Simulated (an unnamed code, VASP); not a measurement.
## Tl: VASP beside the unnamed code

```xyz
2
Lattice="3.4014 0.0000 0.0000 -1.7007 2.9457 0.0000 0.0000 0.0000 5.4430" Properties=species:S:1:pos:R:3 pbc="T T T"
Tl    0.0000    1.9638    1.3608
Tl    1.7007    0.9819    4.0823
```

Alike in both runs: task single point; functional LDA; k mesh 7 × 7 × 4; occupations fermi-dirac, width 0.1 eV; no spin polarisation.

|  | VASP | unnamed code |
| --- | --- | --- |
| version | VASP 6.6.1 | unnamed code |
| potentials or method | VASP PAW LDA potentials, release 64 (Tl_d), cutoff 520 eV | plane waves (420 eV) with PAW, scalar-relativistic |
| valence electrons in the cell | 26 | 26 |

|  | VASP | unnamed code | unnamed code less VASP |
| --- | --- | --- | --- |
| pressure (GPa) | 0.2 | 0.1 | -0.09 |
| traceless stress, the component that is largest in VASP (GPa) | 0.45 | 0.42 | -0.030 |

LDA's correlation is that of Perdew and Zunger in VASP and of Perdew and Wang (1992) in the unnamed code.

Neither program's run includes spin-orbit coupling.

How long it took:

|  | VASP | unnamed code |
| --- | --- | --- |
| wall time | not given | 0.91 s |
| run on | 1 core | 2 threads |
| processor | Intel Xeon Platinum 8259CL (Skylake/Cascade Lake) | Arm Neoverse V1 |
| launch command | `mpirun -np 1 vasp_std > vasp.out` | `dft run input.yaml --threads 2 --pin off --max-ram 5120MiB --backend cpu --events-out ev --progress --plain --runs-dir out` |

Each run was timed once on a host shared with other jobs, which can slow it. A run may also have computed things that aren't shown. The unnamed code was a development build. These times show the scale of the cost.
